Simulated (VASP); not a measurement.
A run of VASP 6.6.1:

Contents of INCAR:

```
SYSTEM = AcSe
PREC = Accurate ; ENCUT = 520
EDIFF = 1E-7 ; ISMEAR = 0
SIGMA = 0.05 ; LREAL = .False.
LASPH = .True. ; NELM = 100
ALGO = Normal ; ISIF = 2
LWAVE = .False. ; LCHARG = .False.
GGA = PS ; NBANDS = 16
```

KPOINTS

```
Automatic mesh
0
Gamma
  8 8 8
  0 0 0
```

File POSCAR:

```
AcSe
1.0
    3.8665384008      0.0000000000      0.0000000000
    0.0000000000      3.8665384008      0.0000000000
    0.0000000000      0.0000000000      3.8665384008
Ac Se
1 1
Direct
    0.0000000000      0.0000000000      0.0000000000
    0.5000000000      0.5000000000      0.5000000000
```

Potentials or basis: VASP PAW PBE potentials, release 64 (Ac, Se).

Launch:

```sh
$ cat potpaw_PBE.64/Ac/POTCAR potpaw_PBE.64/Se/POTCAR > POTCAR
$ mpirun -np 1 vasp_std > vasp.out
```

Hardware: 1 thread of Intel(R) Xeon(R) Platinum 8259CL CPU @ 2.50GHz (Skylake/Cascade Lake), with other jobs on the host.

Question: How long does it take, and how much memory?

Answer: Wall time 30 s on 1 thread of Intel(R) Xeon(R) Platinum 8259CL CPU @ 2.50GHz (Skylake/Cascade Lake) (shared host), peak memory 0.2 GiB. Counts: scf iterations 14, k points 35.
